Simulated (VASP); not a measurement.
# Be7S (P-6m2) in VASP: further runs

Be7S is run at these levels: PBE; tasks: relaxation of cell and atoms.

Everything below comes from runs of VASP 6.6.1. Logs are shortened: lines on timing, memory, paths and dates and some standing lists are left out, and cuts for length are marked.

## (1) The cell of the first run

Symmetry: P-6m2, No. 187, hexagonal system. The conventional cell has a = 5.018 Å, b = 5.018 Å, c = 4.218 Å, α = 90.00°, β = 90.00°, γ = 120.00°. Be (site symmetry mm2) has 10 Be at 2.50 to 2.56 Å and 2 S at 2.51 Å within 3.3 Å. Within 3.3 Å of Be (site symmetry mm2) lie 10 Be at 2.50 to 2.56 Å and 2 S at 2.56 Å. Within 3.3 Å of Be (site symmetry -6m2) lie 12 Be at 2.51 to 2.56 Å. S (site symmetry -6m2) has 12 Be at 2.51 to 2.56 Å within 3.3 Å.

The cell was generated, and may not be a known phase.

## (2) Relaxation of cell and atoms, PBE

INCAR reads:

```
SYSTEM = Be7S
PREC = Accurate
ENCUT = 600
EDIFF = 1E-7
ISMEAR = 0
SIGMA = 0.2
LREAL = .False.
LASPH = .True.
NELM = 120
ALGO = Normal
ISIF = 3
LWAVE = .False.
LCHARG = .False.
GGA = PE
IBRION = 2
NSW = 36
EDIFFG = -0.08
GGA_COMPAT = .False.
NELMIN = 4
```

KPOINTS reads:

```
Automatic mesh
0
Gamma
  4 4 4
  0 0 0
```

POSCAR reads:

```
Be7S
1.0
    5.0178631200      0.0000000000      0.0000000000
   -2.5089315600      4.3455969400      0.0000000000
    0.0000000000      0.0000000000      4.2182027500
Be S
7 1
Direct
    0.5004850000      0.0009700000      0.5000000000
    0.9990300000      0.4995150000      0.5000000000
    0.5004850000      0.4995150000      0.5000000000
    0.1673700100      0.8326299900      0.0000000000
    0.6652599700      0.8326299900      0.0000000000
    0.1673700100      0.3347400300      0.0000000000
    0.6666666700      0.3333333300      0.0000000000
    0.0000000000      0.0000000000      0.5000000000
```

Potentials or basis: VASP PAW PBE potentials, release 64 (Be, S).

The run is started by

```sh
cat potpaw_PBE.64/Be/POTCAR potpaw_PBE.64/S/POTCAR > POTCAR
mpirun -np 1 vasp_std > vasp.out
```

OUTCAR:

```text
SYSTEM = Be7S
   PREC = Accurate
   ENCUT = 600
   EDIFF = 1E-7
   ISMEAR = 0
   LREAL = .False.
   LASPH = .True.
   NELM = 120
   ISIF = 3
   GGA = PE
   IBRION = 2
   NSW = 36
   EDIFFG = -0.08
   NELMIN = 4

 ion  position               nearest neighbor table
   1  0.500  0.001  0.500-   8 2.51   8 2.51
   2  0.999  0.500  0.500-   8 2.51   8 2.51
   3  0.500  0.500  0.500-   8 2.51   8 2.51
   4  0.167  0.833  0.000-   8 2.56   8 2.56
   5  0.665  0.833  0.000-   8 2.56   8 2.56
   6  0.167  0.335  0.000-   8 2.56   8 2.56
   7  0.667  0.333  0.000-
   8  0.000  0.000  0.500-   1 2.51   1 2.51   3 2.51   2 2.51   2 2.51   3 2.51   4 2.56   4 2.56
                             5 2.56   5 2.56   6 2.56   6 2.56

  LATTYP: Found a hexagonal cell.
 ALAT       =     5.0178631200
 C/A-ratio  =     0.8406372691

  Lattice vectors:

 A1 = (   5.0178631200,   0.0000000000,   0.0000000000)
 A2 = (  -2.5089315600,   4.3455969400,   0.0000000000)
 A3 = (   0.0000000000,   0.0000000000,   4.2182027500)

Analysis of symmetry for initial positions (statically):
=====================================================================
 Subroutine PRICEL returns:
 Original cell was already a primitive cell.

 Routine SETGRP: Setting up the symmetry group for a
 hexagonal supercell.

 Subroutine GETGRP returns: Found 12 space group operations
 (whereof 12 operations were pure point group operations)
 out of a pool of 24 trial point group operations.

The static configuration has the point symmetry D_3h.

Analysis of symmetry for dynamics (positions and initial velocities):
=====================================================================
 Subroutine PRICEL returns:
 Original cell was already a primitive cell.

 Routine SETGRP: Setting up the symmetry group for a
 hexagonal supercell.

 Subroutine GETGRP returns: Found 12 space group operations
 (whereof 12 operations were pure point group operations)
 out of a pool of 24 trial point group operations.

The dynamic configuration has the point symmetry D_3h.

 Subroutine INISYM returns: Found 12 space group operations
 (whereof 12 operations are pure point group operations),
 and found     1 'primitive' translations

----------------------------------------------------------------------------------------

                                     Primitive cell

  volume of cell :      91.9805

  direct lattice vectors                    reciprocal lattice vectors
     5.017863120  0.000000000  0.000000000     0.199288019  0.115058991  0.000000000
    -2.508931560  4.345596940  0.000000000     0.000000000  0.230117982  0.000000000
     0.000000000  0.000000000  4.218202750     0.000000000  0.000000000  0.237067789

[... 78 lines left out ...]
   LSORBIT =      F    spin-orbit coupling
   LASPH  =      T    aspherical Exc in radial PAW
   ENCUT  =  600.0 eV  44.10 Ry    6.64 a.u.  10.02 10.02  8.42*2*pi/ulx,y,z
   NELM   =    120;   NELMIN=  4; NELMDL= -5     # of ELM steps
   EDIFF  = 0.1E-06   stopping-criterion for ELM
   LREAL  =      F    real-space projection
   EDIFFG = -.8E-01   stopping-criterion for IOM
   NSW    =     36    number of steps for IOM
   IBRION =      2    ionic relax: 0-MD 1-quasi-New 2-CG
   NFREE  =      1    steps in history (QN), initial steepest desc. (CG)
   ISIF   =      3    stress and relaxation
   ISYM   =      2    0-nonsym 1-usesym 2-fastsym
   POTIM  = 0.5000    time-step for ionic-motion
   TEBEG  =    0.0;   TEEND  =   0.0 temperature during run
   PSTRESS=    0.0 pullay stress
   NELECT =      20.0000    total number of electrons
   NUPDOWN=      -1.0000    fix difference up-down
   EMIN   =  10.00;   EMAX   =-10.00  energy-range for DOS
   EFERMI =   0.00;   METHOD = LEGACY
   ISMEAR =     0;   SIGMA  =   0.20  broadening in eV -4-tet -1-fermi 0-gaus
   EFERMI_NEDOS =   21; number of points for ismear=-14 and -15
   IALGO  =     38    algorithm
   IMIX   =      4    mixing-type and parameters
     AMIX     =   0.40;   BMIX     =  1.00
     AMIX_MAG =   1.60;   BMIX_MAG =  1.00
  volume/ion in A,a.u.               =      11.50        77.59
  Fermi-wavevector in a.u.,A,eV,Ry     =   0.984433  1.860309 13.185525  0.969109
  Thomas-Fermi vector in A             =   2.115666
   LORBIT       =      0    0 simple, 1 ext, 2 COOP (PROOUT), +10 PAW based schemes
   GGA     = PE    functional components
   LHFCALC =     F    Hartree Fock is set to
   AEXX    =    0.0000 exact exchange contribution
   IVDW    =     0    specifies the selected vdW correction
   LEPSILON=     F    determine dielectric tensor
   LRPA    =     F    only Hartree local field effects (RPA)
 conjugate gradient relaxation of ions
 non-spin polarized calculation
 Gauss-broadening in eV      SIGMA  =   0.20
  energy-cutoff  :      600.00
  volume of cell :       91.98
 maximum number of plane-waves:      3096
   NGX = 21   NGY = 21   NGZ = 17

--------------------------------------- Ionic step        1  -------------------------------------------

 number of electron      20.0000001 magnetization

 Free energy of the ion-electron system (eV)
  ---------------------------------------------------
  ext. energy  EPLUGINS =         0.00000000
  ---------------------------------------------------
  free energy    TOTEN  =       -26.59998901 eV

  energy without entropy =      -26.55512174  energy(sigma->0) =      -26.57755537

 E-fermi :   5.8069     XC(G=0):  -9.8559

 val. band max:        5.7125495740   @ k =   0.0000   0.0000   0.5000
 cond. band min:       5.8653399417   @ k =   0.2500   0.2500   0.0000
 fundamental gap:      0.1527903677
 Fermi energy:         5.8069448790

 k-point     1 :       0.0000    0.0000    0.0000
  band No.  band energies     occupation
      1      -9.2775      2.00000
      2      -1.7370      2.00000
      3      -0.8513      2.00000
      4      -0.8513      2.00000
      5      -0.2579      2.00000
      6       1.8954      2.00000
      7       2.4081      2.00000
      8       2.4081      2.00000
      9       3.3924      2.00000
     10       5.0017      2.00000
     11       6.9239      0.00000
     12       7.7176      0.00000
     13       7.7176      0.00000
     14       7.9262      0.00000
[... 448 lines left out ...]
--------------------------------------- Ionic step        7  -------------------------------------------

 number of electron      20.0000000 magnetization

 Free energy of the ion-electron system (eV)
  ---------------------------------------------------
  ext. energy  EPLUGINS =         0.00000000
  ---------------------------------------------------
  free energy    TOTEN  =       -28.14851814 eV

  energy without entropy =      -28.12189394  energy(sigma->0) =      -28.13520604

 E-fermi :   7.8099     XC(G=0): -10.5245

 val. band max:        7.6370734964   @ k =   0.0000   0.0000   0.5000
 cond. band min:       7.8617804528   @ k =   0.2500   0.2500   0.0000
 fundamental gap:      0.2247069564
 Fermi energy:         7.8099242132

 k-point     1 :       0.0000    0.0000    0.0000
  band No.  band energies     occupation
      1      -8.7776      2.00000
      2      -0.2876      2.00000
      3      -0.2158      2.00000
      4      -0.2158      2.00000
      5      -0.0780      2.00000
      6       3.1625      2.00000
      7       4.1585      2.00000
      8       4.1585      2.00000
      9       4.1931      2.00000
     10       6.7445      2.00000
     11       7.9044      0.50410
     12       9.7746      0.00000
     13       9.7746      0.00000
     14       9.7855      0.00000
[... 232 lines left out ...]
  FREE ENERGIE OF THE ION-ELECTRON SYSTEM (eV)
  ---------------------------------------------------
  free  energy   TOTEN  =       -28.1485181399 eV

  energy  without entropy=      -28.1218939427  energy(sigma->0) =      -28.13520604

 reached required accuracy - stopping structural energy minimisation
```

CONTCAR:

```text
Be7S
   1.00000000000000
     4.4762789333416402    0.0000000000000000    0.0000000000000000
    -2.2381394666708201    3.8765712743254785    0.0000000000000000
    -0.0000000000000000    0.0000000000000000    4.3251429275540669
  Be              S
     7     1
Direct
     0.5022538162200859    0.0045076324401788    0.5000000000000000
     0.9954923675600327    0.4977461837799141    0.5000000000000000
     0.5022538162198743    0.4977461837799141    0.5000000000000000
     0.1687935275171954    0.8312064724824750    1.0000000000000000
     0.6624129349652790    0.8312064724824750    1.0000000000000000
     0.1687935275175249    0.3375870650350506    0.0000000000000000
     0.6666666699999979    0.3333333300000021    0.0000000000000000
     0.0000000000000000    0.0000000000000000    0.5000000000000000

  0.00000000E+00  0.00000000E+00  0.00000000E+00
  0.00000000E+00  0.00000000E+00  0.00000000E+00
  0.00000000E+00  0.00000000E+00  0.00000000E+00
  0.00000000E+00  0.00000000E+00  0.00000000E+00
  0.00000000E+00  0.00000000E+00  0.00000000E+00
  0.00000000E+00  0.00000000E+00  0.00000000E+00
  0.00000000E+00  0.00000000E+00  0.00000000E+00
  0.00000000E+00  0.00000000E+00  0.00000000E+00
```

Wall time 2.4 min (1 thread of AMD EPYC (Zen 4), shared host); peak memory 0.2 GiB.

What came out:

| Item | Value |
| --- | --- |
| Free energy | -28.1485 eV |
| Relaxed volume | 9.38 Å³/atom |
| Relaxed cell | a = 4.476 Å, b = 4.476 Å, c = 4.325 Å, α = 90.00°, β = 90.00°, γ = 120.00° |
| Space group after relaxing (to 0.1 Å) | P-6m2 (No. 187) |
| Energy gained by relaxing | 193.6 meV/atom |
| Ionic steps | 7 |
| Pressure after relaxing | 0.1 GPa |
| Largest force after relaxing | 0.037 eV/Å |
| Band gap on the k mesh | zero (bands 10 and 11 overlap by 2.92 eV) |

Forces on the atoms (eV/Å):
```
Be   0.000 -0.029  0.000
Be   0.026  0.015  0.000
Be  -0.026  0.015  0.000
Be   0.032 -0.019  0.000
Be  -0.032 -0.019  0.000
Be   0.000  0.037  0.000
Be   0.000  0.000  0.000
S    0.000  0.000  0.000
```

The path:
| step | energy change (eV) | largest force (eV/Å) | pressure (GPa) | volume (Å³) |
| --- | --- | --- | --- | --- |
| 1 | 0.0000 | 0.2659 | -15.37 | 91.98 |
| 2 | -1.2078 | 0.1393 | -4.95 | 78.00 |
| 3 | -1.3631 | 0.0912 | 1.64 | 72.97 |
| 4 | -1.3661 | 0.0879 | 2.82 | 72.22 |
| 5 | -1.5053 | 0.0725 | 3.30 | 72.34 |
| 6 | -1.5148 | 0.0626 | 3.85 | 72.35 |
| 7 | -1.5485 | 0.0370 | 0.10 | 75.05 |

Final structure:
```yaml
crystal:
  lattice:
    - [4.47628, 0.00000, 0.00000]
    - [-2.23814, 3.87657, 0.00000]
    - [0.00000, 0.00000, 4.32514]
  atoms:
    - { symbol: Be, position: [0.50225, 0.00451, 0.50000] }
    - { symbol: Be, position: [0.99549, 0.49775, 0.50000] }
    - { symbol: Be, position: [0.50225, 0.49775, 0.50000] }
    - { symbol: Be, position: [0.16879, 0.83121, 0.00000] }
    - { symbol: Be, position: [0.66241, 0.83121, 0.00000] }
    - { symbol: Be, position: [0.16879, 0.33759, 0.00000] }
    - { symbol: Be, position: [0.66667, 0.33333, 0.00000] }
    - { symbol: S, position: [0.00000, 0.00000, 0.50000] }
```

Caveat: the k points lie up to 0.41 Å⁻¹ apart in the final cell, too coarse for converged energies and pressures of a metal; the volume moved by over 15 % at a fixed basis, so the end points are rough; the relaxation stopped at a loose force limit of 0.08 eV/Å, so its end isn't a converged minimum.

## (3) Relaxation of cell and atoms, PBE

This run uses another cell than the first one, of 9.21 Å³/atom.

INCAR reads:

```
ALGO = Normal ; EDIFF = 1E-7
EDIFFG = -0.08 ; ENCUT = 600
GGA = PE ; GGA_COMPAT = False
IBRION = 2 ; ISIF = 3
ISMEAR = 0 ; LASPH = True
LCHARG = False ; LREAL = False
LWAVE = False ; NELM = 120
NELMIN = 4 ; NSW = 36
PREC = Accurate ; SIGMA = 0.2
```

KPOINTS reads:

```
k-points
0
Gamma
  5 5 3
```

POSCAR reads:

```
Be7S
1.0
    3.7821705700      0.0000000000      0.0000000000
   -1.8910852800      3.2754557900      0.0000000000
    0.0000000000      0.0000000000      5.9466742600
Be S
7 1
Direct
    0.4781472600      0.5218527400      0.6289053500
    0.4781472600      0.9562945100      0.6289053500
    0.0437054900      0.5218527400      0.6289053500
    0.4781472600      0.5218527400      0.3710946500
    0.4781472600      0.9562945100      0.3710946500
    0.0437054900      0.5218527400      0.3710946500
    0.6666666700      0.3333333300      0.0000000000
    0.0000000000      0.0000000000      0.5000000000
```

Potentials or basis: VASP PAW PBE potentials, release 64 (Be, S).

The run is started by

```sh
cat potpaw_PBE.64/Be/POTCAR potpaw_PBE.64/S/POTCAR > POTCAR
mpirun -np 1 vasp_std > vasp.out
```

It took 4.4 min on 1 thread of Intel Xeon 8481C, shared host; peak memory 0.19 GiB.

It converged, with:

```
Free energy                           : -25.0231 eV
Relaxed volume                        : 11.81 Å³/atom
Relaxed cell                          : a = 4.315 Å, b = 4.315 Å, c = 5.858 Å, α = 90.00°, β = 90.00°, γ = 120.00°
Space group after relaxing (to 0.1 Å) : P-6m2 (No. 187)
Energy gained by relaxing             : 1670.8 meV/atom
Ionic steps                           : 12
Pressure after relaxing               : -0.1 GPa
Largest force after relaxing          : 0.031 eV/Å
Band gap on the k mesh                : zero (bands 10 and 11 overlap by 0.88 eV)
```

Forces in eV/Å, atoms in the order of the input:
```
Be   0.024 -0.014 -0.014
Be   0.000  0.028 -0.014
Be  -0.024 -0.014 -0.014
Be   0.024 -0.014  0.014
Be   0.000  0.028  0.014
Be  -0.024 -0.014  0.014
Be   0.000  0.000  0.000
S    0.000  0.000  0.000
```

Stress tensor (GPa, compression positive):
```
-0.24  0.00  0.00
 0.00 -0.24  0.00
 0.00  0.00  0.23
```

Step by step:
```csv
step,energy change (eV),largest force (eV/Å),pressure (GPa),volume (Å³)
1,0.0000,10.9897,69.58,73.67
2,-9.6438,3.5622,-4.06,125.05
3,-11.8227,1.9132,1.74,99.97
4,-12.5805,0.6748,-2.74,103.27
5,-12.6718,0.7609,-4.27,105.12
6,-12.9797,0.6635,-3.11,100.87
7,-13.2260,0.3683,0.87,93.06
8,-13.3057,0.2157,0.54,93.30
9,-13.3277,0.4207,0.50,93.52
10,-13.3572,0.1442,0.19,94.46
11,-13.3600,0.1811,0.21,94.25
12,-13.3664,0.0308,-0.08,94.44
```

Final structure:
```yaml
crystal:
  lattice:
    - [4.31472, 0.00000, 0.00000]
    - [-2.15736, 3.73666, 0.00000]
    - [0.00000, 0.00000, 5.85784]
  atoms:
    - { symbol: Be, position: [0.49736, 0.50264, 0.71956] }
    - { symbol: Be, position: [0.49736, 0.99472, 0.71956] }
    - { symbol: Be, position: [0.00528, 0.50264, 0.71956] }
    - { symbol: Be, position: [0.49736, 0.50264, 0.28044] }
    - { symbol: Be, position: [0.49736, 0.99472, 0.28044] }
    - { symbol: Be, position: [0.00528, 0.50264, 0.28044] }
    - { symbol: Be, position: [0.66667, 0.33333, 0.00000] }
    - { symbol: S, position: [0.00000, 0.00000, 0.50000] }
```

Levels at points of the mesh, in eV from the Fermi level:
| k point | band 8 | band 9 | band 10 | band 11 | band 12 | band 13 |
| --- | --- | --- | --- | --- | --- | --- |
| (0.00, 0.00, 0.00) | -2.55 | -0.69 | 0.45 | 0.45 | 0.60 | 0.60 |

Caveat: the k points lie up to 0.36 Å⁻¹ apart in the final cell, too coarse for converged energies and pressures of a metal; the volume moved by over 15 % at a fixed basis, so the end points are rough.

(Continued in part 2 of 2.)

The gap in the log of VASP goes by the Fermi energy; the results here count the filled bands.